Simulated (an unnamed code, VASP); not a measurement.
# SrMgAuC6N6: VASP beside the unnamed code

```
CELL_PARAMETERS angstrom
0.00000 5.69893 5.69893
5.69893 0.00000 5.69893
5.69893 5.69893 0.00000
ATOMIC_POSITIONS crystal
Sr 0.75000 0.75000 0.75000
Mg 0.00000 0.00000 0.00000
C 0.80332 0.19668 0.19668
C 0.19668 0.19668 0.80332
C 0.80332 0.19668 0.80332
C 0.19668 0.80332 0.80332
C 0.80332 0.80332 0.19668
C 0.19668 0.80332 0.19668
Au 0.50000 0.50000 0.50000
N 0.70061 0.29939 0.29939
N 0.29939 0.29939 0.70061
N 0.70061 0.29939 0.70061
N 0.29939 0.70061 0.70061
N 0.70061 0.70061 0.29939
N 0.29939 0.70061 0.29939
```

Alike in both runs: functional PBE; k mesh 4 × 4 × 4; occupations gaussian, width 0.1 eV; collinear spin.

The unnamed code relaxed the structure, and its values are those at the end. VASP's run is a single point on that final structure, the one shown.

|  | VASP | unnamed code |
| --- | --- | --- |
| version | VASP 6.6.1 | unnamed code |
| potentials or method | VASP PAW PBE potentials, release 64 (Sr_sv, Mg, C, Au, N) | scalar-relativistic, plane waves, PAW |
| plane-wave cutoff (eV) | 520 | 420 |
| valence electrons in the cell | 77 | 93 |

VASP gave:

| Quantity | Value |
| --- | --- |
| gap on the k mesh at the Fermi level (eV) | none |
| pressure (GPa) | 0.3 |
| rms of the force components (eV/Å) | 0.218 |
| net moment per atom (μB) | 0.07 |
| size of the moment on the site where the two differ most (μB) | 0.58 |

Question: Which values does the unnamed code return?

Answer: gap on the k mesh at the Fermi level (eV): none; pressure (GPa): 0.0; rms of the force components (eV/Å): 0.007; net moment per atom (μB): 0.07; size of the moment on the site where the two differ most (μB): 0.55.

Site moments also hang on the region over which each program counts them. A gap of «none» marks a metal or a gap that the smearing closes. One of these differences is far larger than is usual between the two programs; its cause wasn't traced. VASP's potentials hold 77 valence electrons a cell and the unnamed code's 93, so a difference there can come from the potentials and not from the codes.

Neither program's run includes spin-orbit coupling. Noted on VASP's run: the standard files for N, O and F lose accuracy on very short bonds.

How long it took:

|  | VASP | unnamed code |
| --- | --- | --- |
| wall time | not given | 193 s |
| run on | 1 core | 1 thread |
| processor | Intel Xeon 8259CL | Intel Xeon Platinum 8488C (Sapphire Rapids) |
| launch command | `mpirun -np 1 vasp_std > vasp.out` | `dft run input.yaml --threads 1 --pin off --max-ram 2560MiB --backend cpu --events-out ev --progress --plain --runs-dir out` |

Each time is that of a single run on a host shared with other jobs, which can slow it. The unnamed code's time covers its whole relaxation, of 9 steps. The unnamed code was a development build.
